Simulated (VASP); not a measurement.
# ZnS (P6_3mc) in VASP: notebook

Runs on ZnS. Level: r2SCAN. Tasks: single point.

Everything below comes from runs of VASP 6.6.1. Logs are shortened: lines on timing, memory, paths and dates and some standing lists are left out, and cuts for length are marked.

## Step 1: The cell of the first run

It takes space group P6_3mc (No. 186, hexagonal). Conventional cell: a = 3.730 Å, b = 3.730 Å, c = 6.320 Å, α = 90.00°, β = 90.00°, γ = 120.00°. Zn (site symmetry 3m) has 4 S at 2.31 to 2.33 Å within 3.1 Å. Within 3.1 Å of S (site symmetry 3m) lie 4 Zn at 2.31 to 2.33 Å.

## Step 2: Single point, r2SCAN (in-plane strain -0.02, then relaxed in part)

POSCAR

```
ZnS
1.0
    3.7300914996      0.0000000000      0.0000000000
   -1.8650457498      3.2303539971      0.0000000000
    0.0000000000      0.0000000000      6.3203412979
Zn S
2 2
Direct
    0.3333333333      0.6666666667      0.0084710630
    0.6666666667      0.3333333333      0.5084710630
    0.3333333333      0.6666666667      0.3765289370
    0.6666666667      0.3333333333      0.8765289370
```

INCAR.step1

```
ALGO = Normal
EDIFF = 1E-5
ENCUT = 550
GGA = PE
GGA_COMPAT = F
ISMEAR = 0
LASPH = T
LCHARG = F
LREAL = F
LWAVE = T
NBANDS = 26
NELM = 120
PREC = Accurate
SIGMA = 0.01
```

INCAR.step2

```
ALGO = Normal
EDIFF = 1E-6
ENCUT = 550
GGA_COMPAT = F
ISIF = 2
ISMEAR = 0
ISTART = 1
LASPH = T
LCHARG = T
LELF = T
LMIXTAU = T
LREAL = F
LVHAR = T
LWAVE = F
METAGGA = R2SCAN
NBANDS = 26
NELM = 120
PREC = Accurate
SIGMA = 0.01
```

KPOINTS

```
k-points
0
Gamma
  6 6 4
```

Potentials or basis: VASP PAW PBE potentials, release 64 (Zn, S).

Launch:

```console
$ cat potpaw_PBE.64/Zn/POTCAR potpaw_PBE.64/S/POTCAR > POTCAR
$ cp INCAR.step1 INCAR
$ mpirun -np 1 vasp_std > vasp.out
$ cp INCAR.step2 INCAR
$ mpirun -np 1 vasp_std > vasp.out
```

OUTCAR:

```text
EDIFF = 1E-6
   ENCUT = 550
   ISIF = 2
   ISMEAR = 0
   ISTART = 1
   LASPH = T
   LREAL = F
   METAGGA = R2SCAN
   NELM = 120
   PREC = Accurate

 ion  position               nearest neighbor table
   1  0.333  0.667  0.008-   4 2.31   4 2.31   4 2.31   3 2.33
   2  0.667  0.333  0.508-   3 2.31   3 2.31   3 2.31   4 2.33
   3  0.333  0.667  0.377-   2 2.31   2 2.31   2 2.31   1 2.33
   4  0.667  0.333  0.877-   1 2.31   1 2.31   1 2.31   2 2.33

  LATTYP: Found a hexagonal cell.
 ALAT       =     3.7300914996
 C/A-ratio  =     1.6944199086

  Lattice vectors:

 A1 = (   3.7300914996,   0.0000000000,   0.0000000000)
 A2 = (  -1.8650457498,   3.2303539971,   0.0000000000)
 A3 = (   0.0000000000,   0.0000000000,   6.3203412979)

Analysis of symmetry for initial positions (statically):
=====================================================================
 Subroutine PRICEL returns:
 Original cell was already a primitive cell.

 Routine SETGRP: Setting up the symmetry group for a
 hexagonal supercell.

 Subroutine GETGRP returns: Found 12 space group operations
 (whereof  6 operations were pure point group operations)
 out of a pool of 24 trial point group operations.

The static configuration has the point symmetry C_3v.
 The point group associated with its full space group is C_6v.

Analysis of symmetry for dynamics (positions and initial velocities):
=====================================================================
 Subroutine PRICEL returns:
 Original cell was already a primitive cell.

 Routine SETGRP: Setting up the symmetry group for a
 hexagonal supercell.

 Subroutine GETGRP returns: Found 12 space group operations
 (whereof  6 operations were pure point group operations)
 out of a pool of 24 trial point group operations.

The dynamic configuration has the point symmetry C_3v.
 The point group associated with its full space group is C_6v.

 Subroutine INISYM returns: Found 12 space group operations
 (whereof  6 operations are pure point group operations),
 and found     1 'primitive' translations

----------------------------------------------------------------------------------------

                                     Primitive cell

  volume of cell :      76.1571

  direct lattice vectors                    reciprocal lattice vectors
     3.730091500  0.000000000  0.000000000     0.268089938  0.154781798  0.000000000
    -1.865045750  3.230353997  0.000000000     0.000000000  0.309563596  0.000000000
     0.000000000  0.000000000  6.320341298     0.000000000  0.000000000  0.158219304

  length of vectors
     3.730091500  3.730091500  6.320341298     0.309563596  0.309563596  0.158219304

  position of ions in fractional coordinates (direct lattice)
     0.333333333  0.666666667  0.008471063
     0.666666667  0.333333333  0.508471063
     0.333333333  0.666666667  0.376528937
     0.666666667  0.333333333  0.876528937

  ion indices of the primitive-cell ions
   primitive index   ion index
                 1           1
                 2           2
                 3           3
                 4           4

----------------------------------------------------------------------------------------

 KPOINTS: k-points

Automatic generation of k-mesh.
 Grid dimensions read from file:
 generate k-points for:    6    6    4

 Generating k-lattice:

  Cartesian coordinates                     Fractional coordinates (reciprocal lattice)
     0.044681656  0.025796966  0.000000000     0.166666667  0.000000000  0.000000000
     0.000000000  0.051593933  0.000000000     0.000000000  0.166666667  0.000000000
     0.000000000  0.000000000  0.039554826     0.000000000  0.000000000  0.250000000

  Length of vectors
     0.051593933  0.051593933  0.039554826

  Shift w.r.t. Gamma in fractional coordinates (k-lattice)
     0.000000000  0.000000000  0.000000000

 Subroutine IBZKPT returns following result:
 ===========================================

 Found     21 irreducible k-points:

 Following reciprocal coordinates:
            Coordinates               Weight
  0.000000  0.000000  0.000000      1.000000
  0.166667  0.000000  0.000000      6.000000
  0.333333  0.000000  0.000000      6.000000
  0.500000  0.000000  0.000000      3.000000
  0.166667  0.166667  0.000000      6.000000
  0.333333  0.166667  0.000000     12.000000
[... 13 lines left out ...]
  0.333333  0.166667  0.500000     12.000000
  0.333333  0.333333  0.500000      2.000000
   k-points           NKPTS =     21   k-points in BZ     NKDIM =     21   number of bands    NBANDS=     26
   number of dos      NEDOS =    301   number of ions     NIONS =      4
   total plane-waves  NPLWV =  43200
   dimension x,y,z NGX =    30 NGY =   30 NGZ =   48
   dimension x,y,z NGXF=    60 NGYF=   60 NGZF=   96
   ions per type =               2   2
   NGX,Y,Z   is equivalent  to a cutoff of  13.37, 13.37, 12.63 a.u.
   NGXF,Y,Z  is equivalent  to a cutoff of  26.74, 26.74, 25.25 a.u.
 SYSTEM =  unknown system
   PREC   = accura    normal or accurate (medium, high low for compatibility)
   ISTART =      1    job   : 0-new  1-cont  2-samecut
   ICHARG =      0    charge: 1-file 2-atom 10-const
   ISPIN  =      1    spin polarized calculation?
   LNONCOLLINEAR =      F non collinear calculations
   LSORBIT =      F    spin-orbit coupling
   LASPH  =      T    aspherical Exc in radial PAW
   ENCUT  =  550.0 eV  40.42 Ry    6.36 a.u.   7.13  7.13 12.09*2*pi/ulx,y,z
   NELM   =    120;   NELMIN=  2; NELMDL=  0     # of ELM steps
   EDIFF  = 0.1E-05   stopping-criterion for ELM
   LREAL  =      F    real-space projection
   EDIFFG = 0.1E-04   stopping-criterion for IOM
   NSW    =      0    number of steps for IOM
   IBRION =     -1    ionic relax: 0-MD 1-quasi-New 2-CG
   NFREE  =      0    steps in history (QN), initial steepest desc. (CG)
   ISIF   =      2    stress and relaxation
   ISYM   =      2    0-nonsym 1-usesym 2-fastsym
   POTIM  = 0.5000    time-step for ionic-motion
   TEBEG  =    0.0;   TEEND  =   0.0 temperature during run
   PSTRESS=    0.0 pullay stress
   NELECT =      36.0000    total number of electrons
   NUPDOWN=      -1.0000    fix difference up-down
   EMIN   =  10.00;   EMAX   =-10.00  energy-range for DOS
   EFERMI =   0.00;   METHOD = LEGACY
   ISMEAR =     0;   SIGMA  =   0.01  broadening in eV -4-tet -1-fermi 0-gaus
   EFERMI_NEDOS =   21; number of points for ismear=-14 and -15
   IALGO  =     38    algorithm
   IMIX   =      4    mixing-type and parameters
     AMIX     =   0.40;   BMIX     =  1.00
     AMIX_MAG =   1.60;   BMIX_MAG =  1.00
  volume/ion in A,a.u.               =      19.04       128.48
  Fermi-wavevector in a.u.,A,eV,Ry     =   1.275280  2.409930 22.127694  1.626340
  Thomas-Fermi vector in A             =   2.408001
   LORBIT       =      0    0 simple, 1 ext, 2 COOP (PROOUT), +10 PAW based schemes
   METAGGA = R2SCAN    functional components
   LHFCALC =     F    Hartree Fock is set to
   AEXX    =    0.0000 exact exchange contribution
   IVDW    =     0    specifies the selected vdW correction
   LEPSILON=     F    determine dielectric tensor
   LRPA    =     F    only Hartree local field effects (RPA)
 non-spin polarized calculation
 Gauss-broadening in eV      SIGMA  =   0.01
  energy-cutoff  :      550.00
  volume of cell :       76.16
 maximum number of plane-waves:      2250
 NGX is ok and might be reduce to    30

 number of electron      35.9999978 magnetization

 Free energy of the ion-electron system (eV)
  ---------------------------------------------------
  ext. energy  EPLUGINS =         0.00000000
  ---------------------------------------------------
  free energy    TOTEN  =       -37.68808520 eV

  energy without entropy =      -37.68808520  energy(sigma->0) =      -37.68808520

 E-fermi :   2.3109     XC(G=0): -10.4611

 val. band max:        2.2569206075   @ k =   0.0000   0.0000   0.0000
 cond. band min:       5.0454769830   @ k =   0.0000   0.0000   0.0000
 fundamental gap:      2.7885563754
 Fermi energy:         2.3109250394

 k-point     1 :       0.0000    0.0000    0.0000
  band No.  band energies     occupation
      1     -11.7664      2.00000
      2     -10.8142      2.00000
      3      -4.4857      2.00000
      4      -4.4400      2.00000
      5      -4.4400      2.00000
      6      -4.3417      2.00000
[... 18 lines left out ...]
     25      10.5495      0.00000
     26      11.9855      0.00000

 k-point     2 :       0.1667    0.0000    0.0000
  band No.  band energies     occupation
      1     -11.5624      2.00000
      2     -10.6939      2.00000
      3      -4.4557      2.00000
      4      -4.4434      2.00000
      5      -4.4038      2.00000
      6      -4.3172      2.00000
[... 18 lines left out ...]
     25      10.9885      0.00000
     26      11.4282      0.00000

 k-point     3 :       0.3333    0.0000    0.0000
  band No.  band energies     occupation
      1     -11.0731      2.00000
      2     -10.4690      2.00000
      3      -4.4503      2.00000
      4      -4.3787      2.00000
      5      -4.3486      2.00000
      6      -4.1763      2.00000
[... 18 lines left out ...]
     25      11.4343      0.00000
     26      12.9398      0.00000

 k-point     4 :       0.5000    0.0000    0.0000
  band No.  band energies     occupation
      1     -10.7371      2.00000
      2     -10.4072      2.00000
      3      -4.4305      2.00000
      4      -4.3314      2.00000
      5      -4.2186      2.00000
      6      -4.1952      2.00000
[... 18 lines left out ...]
     25      11.7224      0.00000
     26      14.5997      0.00000
[... 409 lines left out ...]
      1     -10.8819      2.00000
      2     -10.8819      2.00000
      3      -4.4369      2.00000
      4      -4.4369      2.00000
      5      -4.2978      2.00000
      6      -4.2978      2.00000
[... 18 lines left out ...]
     25      11.1641      0.00000
     26      11.1641      0.00000

 k-point    20 :       0.3333    0.1667    0.5000
  band No.  band energies     occupation
      1     -10.5708      2.00000
      2     -10.5708      2.00000
      3      -4.3881      2.00000
      4      -4.3881      2.00000
      5      -4.2384      2.00000
      6      -4.2384      2.00000
[... 18 lines left out ...]
     25      12.1433      0.00000
     26      12.1433      0.00000

 k-point    21 :       0.3333    0.3333    0.5000
  band No.  band energies     occupation
      1     -10.4638      2.00000
      2     -10.4638      2.00000
      3      -4.2971      2.00000
      4      -4.2971      2.00000
      5      -4.2855      2.00000
      6      -4.2855      2.00000
[... 18 lines left out ...]
     25      12.5413      0.00000
     26      12.5413      0.00000

------------------------ aborting loop because EDIFF is reached ----------------------------------------

  FORCE on cell =-STRESS in cart. coord.  units (eV):
  Direction    XX          YY          ZZ          XY          YZ          ZX
  --------------------------------------------------------------------------------------
  -------------------------------------------------------------------------------------
  Total        1.6523328      1.6523328      0.0250951      0.0000000      0.0000000      0.0000000
  in kB       34.7614582     34.7614582      0.5279465      0.0000000      0.0000000      0.0000000
  external PRESSURE =      23.3502876 kB  Pullay stress =       0.0000000 kB

 VOLUME and BASIS-vectors are now :
 -----------------------------------------------------------------------------
  energy-cutoff  :      550.00
  volume of cell :       76.16
      direct lattice vectors                 reciprocal lattice vectors
     3.730091500  0.000000000  0.000000000     0.268089938  0.154781798  0.000000000
    -1.865045750  3.230353997  0.000000000     0.000000000  0.309563596  0.000000000
     0.000000000  0.000000000  6.320341298     0.000000000  0.000000000  0.158219304

 POSITION                                       TOTAL-FORCE (eV/Angst)
 -----------------------------------------------------------------------------------
     -0.00000      2.15357      0.05354        -0.000000      0.000000     -0.009097
      1.86505      1.07678      3.21371         0.000000     -0.000000     -0.009097
     -0.00000      2.15357      2.37979        -0.000000      0.000000      0.009097
      1.86505      1.07678      5.53996         0.000000      0.000000      0.009097
 -----------------------------------------------------------------------------------
    total drift:                               -0.000000     -0.000000     -0.040205

  FREE ENERGIE OF THE ION-ELECTRON SYSTEM (eV)
  ---------------------------------------------------
  free  energy   TOTEN  =       -37.6880852022 eV

  energy  without entropy=      -37.6880852022  energy(sigma->0) =      -37.68808520
```

It took 2.5 min on 1 thread of Intel Xeon (Emerald Rapids), shared host; peak memory 0.22 GiB.

Results:

* Free energy: -37.6881 eV
* Pressure: 2.3 GPa
* Largest force: 0.009 eV/Å
* Band gap on the k mesh: 2.79 eV

Forces on the atoms (eV/Å):
```
Zn   0.000  0.000 -0.009
Zn   0.000  0.000 -0.009
S    0.000  0.000  0.009
S    0.000  0.000  0.009
```

Stress tensor (GPa, compression positive):
```
3.48 0.00 0.00
0.00 3.48 0.00
0.00 0.00 0.05
```

Caveat: the cell differs from its parent crystal (in-plane strain -0.02, then relaxed in part); the PAW data sets were made with another functional, which shifts forces and pressure a little.

## Step 3: Single point, r2SCAN (in-plane strain +0.005, then relaxed in part)

POSCAR

```
ZnS
1.0
    3.8252468950      0.0000000000      0.0000000000
   -1.9126234475      3.3127609868      0.0000000000
    0.0000000000      0.0000000000      6.2252540906
Zn S
2 2
Direct
    0.3333333333      0.6666666667      0.0046333149
    0.6666666667      0.3333333333      0.5046333149
    0.3333333333      0.6666666667      0.3803666851
    0.6666666667      0.3333333333      0.8803666851
```

INCAR.step1

```
PREC = Accurate
ENCUT = 550
ISMEAR = 0
SIGMA = 0.01
LREAL = F
LASPH = T
NELM = 120
NBANDS = 26
GGA = PE
ALGO = Normal
EDIFF = 1E-5
LWAVE = T
LCHARG = F
GGA_COMPAT = F
```

INCAR.step2

```
PREC = Accurate
ENCUT = 550
EDIFF = 1E-6
ISMEAR = 0
SIGMA = 0.01
LREAL = F
LASPH = T
NELM = 120
ALGO = Normal
ISIF = 2
LWAVE = F
LCHARG = F
METAGGA = R2SCAN
LMIXTAU = T
NBANDS = 26
ISTART = 1
GGA_COMPAT = F
```

KPOINTS

```
Automatic mesh
0
Gamma
  6 6 4
```

Potentials or basis: VASP PAW PBE potentials, release 64 (Zn, S).

Launch:

```console
$ cat potpaw_PBE.64/Zn/POTCAR potpaw_PBE.64/S/POTCAR > POTCAR
$ cp INCAR.step1 INCAR
$ mpirun -np 1 vasp_std > vasp.out
$ cp INCAR.step2 INCAR
$ mpirun -np 1 vasp_std > vasp.out
```

It took 4.6 min on 1 thread of Intel Xeon (Emerald Rapids), shared host; peak memory 0.22 GiB.

It converged, with:

| Quantity | Value |
| --- | --- |
| Free energy | -37.7185 eV |
| Pressure | -0.5 GPa |
| Largest force | 0.007 eV/Å |
| Band gap on the k mesh | 2.78 eV |

Forces on the atoms (eV/Å):
```
Zn   0.000  0.000  0.007
Zn   0.000  0.000  0.007
S    0.000  0.000 -0.007
S    0.000  0.000 -0.007
```

Stress tensor (GPa, compression positive):
```
-0.71  0.00  0.00
 0.00 -0.71  0.00
 0.00  0.00  0.04
```

Levels at points of the mesh, in eV from the valence-band top:
| k point | band 15 | band 16 | band 17 | band 18 | band 19 | band 20 | band 21 | band 22 |
| --- | --- | --- | --- | --- | --- | --- | --- | --- |
| (0.00, 0.00, 0.00) | -0.93 | -0.04 | 0.00 | 0.00 | 2.78 | 3.54 | 6.78 | 6.78 |
| (0.50, 0.00, 0.00) | -3.30 | -2.30 | -1.68 | -0.90 | 4.02 | 4.78 | 5.51 | 7.39 |
| (0.00, 0.00, 0.50) | -0.48 | -0.48 | -0.48 | -0.48 | 4.06 | 4.06 | 7.23 | 7.23 |
| (0.50, 0.00, 0.50) | -1.65 | -1.65 | -1.62 | -1.62 | 3.99 | 3.99 | 5.68 | 5.68 |

Caveat: the cell differs from its parent crystal (in-plane strain +0.005, then relaxed in part); the PAW data sets were made with another functional, which shifts forces and pressure a little.

## Step 4: Single point, r2SCAN (film at in-plane strain -0.01)

POSCAR

```
ZnS
1.0
    3.7681536577      0.0000000000      0.0000000000
   -1.8840768289      3.2633167929      0.0000000000
    0.0000000000      0.0000000000      6.2812577238
Zn S
2 2
Direct
    0.3333333333      0.6666666667      0.0068908054
    0.6666666667      0.3333333333      0.5068908054
    0.3333333333      0.6666666667      0.3781091946
    0.6666666667      0.3333333333      0.8781091946
```

INCAR.step1

```
SYSTEM = ZnS
ALGO = Normal ; EDIFF = 1E-5
ENCUT = 550 ; GGA = PE
GGA_COMPAT = .False. ; ISMEAR = 0
LASPH = .True. ; LCHARG = .False.
LREAL = .False. ; LWAVE = .True.
NBANDS = 26 ; NELM = 120
PREC = Accurate ; SIGMA = 0.01
```

INCAR.step2

```
SYSTEM = ZnS
ALGO = Normal ; EDIFF = 1E-6
ENCUT = 550 ; GGA_COMPAT = .False.
ISIF = 2 ; ISMEAR = 0
ISTART = 1 ; LASPH = .True.
LCHARG = .False. ; LMIXTAU = .True.
LREAL = .False. ; LWAVE = .False.
METAGGA = R2SCAN ; NBANDS = 26
NELM = 120 ; PREC = Accurate
SIGMA = 0.01
```

KPOINTS

```
k-points
0
Gamma
  6 6 4
  0 0 0
```

Launch:

```console
$ cat potpaw_PBE.64/Zn/POTCAR potpaw_PBE.64/S/POTCAR > POTCAR
$ cp INCAR.step1 INCAR
$ mpirun -np 1 vasp_std > vasp.out
$ cp INCAR.step2 INCAR
$ mpirun -np 1 vasp_std > vasp.out
```

It took 5.6 min on 1 thread of Intel Xeon 8481C, shared host; peak memory 0.22 GiB.

It converged, with:

```yaml
Free_energy: -37.7129 eV
Pressure: 1.2 GPa
Largest_force: 0.007 eV/Å
Band_gap_on_the_k_mesh: 2.80 eV
```

Forces in eV/Å, atoms in the order of the input:
```
Zn   0.000  0.000  0.007
Zn   0.000  0.000  0.007
S    0.000  0.000 -0.007
S    0.000  0.000 -0.007
```

Stress tensor (GPa, compression positive):
```
1.72 0.00 0.00
0.00 1.72 0.00
0.00 0.00 0.10
```

Levels at points of the mesh, in eV from the valence-band top:
```csv
k point,band 16,band 17,band 18,band 19,band 20,band 21
"(0.00, 0.00, 0.00)",-0.18,0.00,0.00,2.80,3.77,6.84
"(0.50, 0.00, 0.00)",-2.33,-1.83,-0.94,4.09,4.75,5.34
"(0.00, 0.00, 0.50)",-0.48,-0.48,-0.48,4.21,4.21,7.28
"(0.50, 0.00, 0.50)",-1.81,-1.69,-1.69,3.89,3.89,5.62
```

Caveat: the cell differs from its parent crystal (film at in-plane strain -0.01); the PAW data sets were made with another functional, which shifts forces and pressure a little.

(Continued in part 2 of 2.)
